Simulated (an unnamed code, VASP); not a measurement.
One calculation of Ga2SnTe2, two programs

The input INCAR:

```
SYSTEM = Ga2SnTe2
ALGO     = Normal         ! electronic algorithm
EDIFF    = 1E-7           ! SCF threshold, eV
ENCUT    = 520            ! plane-wave cutoff, eV
GGA      = PE             ! functional
ISIF     = 2              ! what is computed and relaxed
ISMEAR   = 0              ! smearing method
LASPH    = .True.         ! aspherical terms in the spheres
LCHARG   = .False.        ! write CHGCAR
LREAL    = .False.        ! projectors in reciprocal space
LWAVE    = .False.        ! write WAVECAR
NBANDS   = 34             ! bands
NELM     = 100            ! most SCF steps
PREC     = Accurate       ! precision mode
SIGMA    = 0.1            ! smearing width, eV
```

Contents of KPOINTS:

```
k-points
0
Gamma
  4 4 4
  0 0 0
```

Contents of POSCAR:

```
Ga2SnTe2
1.0
    4.7695199200      0.0000000000      0.0000000000
    0.0000000000      4.7695199200      0.0000000000
    0.0000000000      0.0000000000      6.4697133400
Ga Sn Te
2 1 2
Direct
    0.0000000000      0.5000000000      0.5000000000
    0.5000000000      0.0000000000      0.5000000000
    0.0000000000      0.0000000000      0.0000000000
    0.5000000000      0.5000000000      0.2399999900
    0.5000000000      0.5000000000      0.7600000100
```

Input for the unnamed code:

```yaml
crystal:
  lattice:
    - [4.76951992, 0.0, 0.0]
    - [0.0, 4.76951992, 0.0]
    - [0.0, 0.0, 6.46971334]
  atoms:
    - { symbol: Ga, position: [0.0, 0.5, 0.5] }
    - { symbol: Ga, position: [0.5, 0.0, 0.5] }
    - { symbol: Sn, position: [0.0, 0.0, 0.0] }
    - { symbol: Te, position: [0.5, 0.5, 0.23999999] }
    - { symbol: Te, position: [0.5, 0.5, 0.76000001] }
basis:
  ecutwfc: 420
kpoints:
  mp_grid: { grid: [4, 4, 4] }
hamiltonian:
  xc: pbe
scf:
  occupations: { method: gaussian, width: 0.1 }
  lower_state_search: "off"
output:
  forces: true
  stress: true
  eigenvalues: true
```

Change from the starting cell: species swapped into the CeMg2Si2 type (P4/mmm, No. 123).

Alike in both runs: task single point; functional PBE; k mesh 4 × 4 × 4; occupations gaussian, width 0.1 eV; no spin polarisation.

|  | VASP | unnamed code |
| --- | --- | --- |
| version | VASP 6.6.1 | unnamed code |
| potentials or method | VASP PAW PBE potentials, release 64 (Ga_d, Sn_d, Te) | scalar-relativistic, plane waves, PAW |
| plane-wave cutoff (eV) | 520 | 420 |
| valence electrons in the cell | 52 | 72 |

|  | VASP | unnamed code | unnamed code less VASP |
| --- | --- | --- | --- |
| gap on the k mesh at the Fermi level (eV) | none | none | - |
| pressure (GPa) | 1.3 | 1.3 | -0.01 |
| traceless stress, the component that is largest in VASP (GPa) | 5.20 | 5.24 | +0.041 |
| rms of the force components (eV/Å) | 0.529 | 0.523 | -0.0053 |

Atom by atom the forces differ by 0.005 eV/Å (rms over components). A gap of «none» marks a metal or a gap that the smearing closes. With one functional, cell and mesh, what is left measures potentials, basis and numerics. VASP's potentials hold 52 valence electrons a cell and the unnamed code's 72, so a difference there can come from the potentials and not from the codes.

Spin-orbit coupling is off throughout.

Cost of the runs:

|  | unnamed code | VASP |
| --- | --- | --- |
| wall time | 3.9 s | not given |
| run on | 1 thread | 1 core |
| processor | Intel Xeon 6975P-C (Granite Rapids) | Intel Xeon 6975P-C (Granite Rapids) |
| launch command | `dft run input.yaml --threads 1 --pin off --max-ram 2560MiB --backend cpu --events-out ev --progress --plain --runs-dir out` | `mpirun -np 1 vasp_std > vasp.out` |

Each time is that of a single run on a host shared with other jobs, which can slow it. A run may also have computed things that aren't shown. The unnamed code was a development build.
